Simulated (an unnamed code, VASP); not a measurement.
# Si in VASP and in the unnamed code

POSCAR

```
Si
1.0
    0.0000000000      1.6067104218      1.6067104218
    1.6067104218      0.0000000000      1.6067104218
    1.6067104218      1.6067104218      0.0000000000
Si
1
Direct
    0.0000000000      0.0000000000      0.0000000000
```

File INCAR.step1:

```
SYSTEM = Si
ALGO = Normal ; EDIFF = 1E-5
EDIFFG = -0.005 ; ENCUT = 550
GGA = PE ; GGA_COMPAT = .FALSE.
IBRION = 2 ; ISIF = 3
ISMEAR = 0 ; LASPH = .TRUE.
LCHARG = .FALSE. ; LREAL = .FALSE.
LWAVE = .TRUE. ; NELM = 120
NELMIN = 4 ; NSW = 100
PREC = Accurate ; SIGMA = 0.1
```

INCAR.step2

```
SYSTEM = Si
ALGO = Normal ; EDIFF = 1E-7
EDIFFG = -0.05 ; ENCUT = 550
GGA_COMPAT = .FALSE. ; IBRION = 2
ISIF = 3 ; ISMEAR = 0
ISTART = 1 ; LASPH = .TRUE.
LCHARG = .FALSE. ; LMIXTAU = .TRUE.
LREAL = .FALSE. ; LWAVE = .FALSE.
METAGGA = R2SCAN ; NELM = 120
NELMIN = 4 ; NSW = 80
PREC = Accurate ; SIGMA = 0.1
```

File KPOINTS:

```
k-points
0
G
  10 10 10
  0 0 0
```

Input for the unnamed code:

```yaml
crystal:
  lattice:
    - [0.0, 1.6067104217, 1.6067104217]
    - [1.6067104217, 0.0, 1.6067104217]
    - [1.6067104217, 1.6067104217, 0.0]
  atoms:
    - { symbol: Si, position: [0.0, 0.0, 0.0] }
basis:
  ecutwfc: 500
kpoints:
  mp_grid: { grid: [10, 10, 10] }
hamiltonian:
  xc: r2scan
scf:
  occupations: { method: gaussian, width: 0.1 }
output:
  forces: true
  stress: true
  eigenvalues: true
relax:
  adjacent_minimum: "off"
  f_tol: 0.05
  max_steps: 60
  cell: { stress_tol: 0.5 }
```

Alike in both runs: task relaxation of cell and atoms; functional r2SCAN; k mesh 10 × 10 × 10; occupations gaussian, width 0.1 eV; no spin polarisation.

|  | VASP | unnamed code |
| --- | --- | --- |
| version | VASP 6.6.1 | unnamed code |
| potentials or method | VASP PAW PBE potentials, release 64 (Si) | scalar-relativistic, plane waves, PAW |
| plane-wave cutoff (eV) | 550 | 500 |
| valence electrons in the cell | 4 | 4 |

VASP gave:

```
gap on the k mesh at the Fermi level, each at its own relaxed structure (eV)  : none
relaxed volume (Å³/atom)                                                      : 13.86
relaxed length of the cell vector where the two differ most in proportion (Å) : 2.696
```

Which values does the unnamed code return?

gap on the k mesh at the Fermi level, each at its own relaxed structure (eV): none; relaxed volume (Å³/atom): 13.79; relaxed length of the cell vector where the two differ most in proportion (Å): 2.691.

VASP's potentials were made for PBE, not for r2SCAN. A gap of «none» marks a metal or a gap that the smearing closes.

Noted on VASP's run: the volume moved by over 15 %.

Cost of the runs:

- unnamed code: 7 s of wall time on 1 thread of a virtual AMD Turin (Zen 5), started by `dft run input.yaml --threads 1 --pin off --max-ram 2560MiB --backend cpu --events-out ev --progress --plain --runs-dir out`.

Each run was timed once on a shared host, so it is rough. The unnamed code's time covers its whole relaxation, of 7 steps. The unnamed code was a development build.
